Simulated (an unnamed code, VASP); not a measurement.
**One calculation of Ti, two programs**

```
Ti
1.0
     3.64603    0.00000    0.00000
    -1.82302    3.15756    0.00000
     0.00000    0.00000    6.01595
Ti
4
Direct
  0.33333 0.66667 0.43750
  0.66667 0.33333 0.93750
  0.66667 0.33333 0.56250
  0.33333 0.66667 0.06250
```

Alike in both runs: task relaxation of cell and atoms; functional PBEsol; k mesh 6 × 6 × 4; occupations gaussian, width 0.1 eV; no spin polarisation.

|  | VASP | unnamed code |
| --- | --- | --- |
| version | VASP 6.6.1 | unnamed code |
| potentials or method | VASP PAW PBE potentials, release 64 (Ti_sv), cutoff 600 eV | scalar-relativistic, plane waves, PAW |
| valence electrons in the cell | 48 | 48 |

The unnamed code gave:

- gap on the k mesh at the Fermi level, each at its own relaxed structure (eV): none
- relaxed volume (Å³/atom): 22.55
- relaxed cell length with the largest relative difference (Å): 4.684

What did VASP give for the same quantities?

gap on the k mesh at the Fermi level, each at its own relaxed structure (eV): none; relaxed volume (Å³/atom): 22.41; relaxed cell length with the largest relative difference (Å): 4.667.

VASP's potentials were made for PBE, not for PBEsol. A gap of «none» marks a metal or a gap that the smearing closes.

Noted on VASP's run: the volume moved by over 15 %.
